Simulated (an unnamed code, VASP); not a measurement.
**Two plane-wave programs on Pb**

```
Pb
1.0
     3.75587    0.00000    0.00000
    -1.87794    3.25268    0.00000
     0.00000    0.00000    5.43619
Pb
2
Direct
  0.33333 0.66667 0.00000
  0.66667 0.33333 0.00000
```

Alike in both runs: task relaxation of cell and atoms; functional PBE; dispersion D3(BJ); k mesh 6 × 6 × 4; occupations gaussian, width 0.1 eV; no spin polarisation.

|  | VASP | unnamed code |
| --- | --- | --- |
| version | VASP 6.6.1 | unnamed code |
| potentials or method | VASP PAW PBE potentials, release 64 (Pb_d), cutoff 600 eV | scalar-relativistic, plane waves, PAW |
| valence electrons in the cell | 28 | 28 |

|  | VASP | unnamed code | unnamed code less VASP |
| --- | --- | --- | --- |
| gap on the k mesh at the Fermi level, each at its own relaxed structure (eV) | none | none | - |
| relaxed volume (Å³/atom) | 39.84 | 39.95 | +0.109 |
| relaxed length of the cell vector where the two differ most in proportion (Å) | 3.007 | 2.994 | -0.0130 |

A gap of «none» marks a metal or a gap that the smearing closes.

Spin-orbit coupling is off throughout. Noted on VASP's run: the volume moved by over 15 %.

How long it took:

- unnamed code: 41 s of wall time on 1 thread of an Arm Neoverse V2, started by `dft run input.yaml --threads 1 --pin off --max-ram 2560MiB --backend cpu --events-out ev --progress --plain --runs-dir out`.

Each run was timed once on a host shared with other jobs, which can slow it. The unnamed code's time covers its whole relaxation, of 22 steps. The unnamed code was a development build.
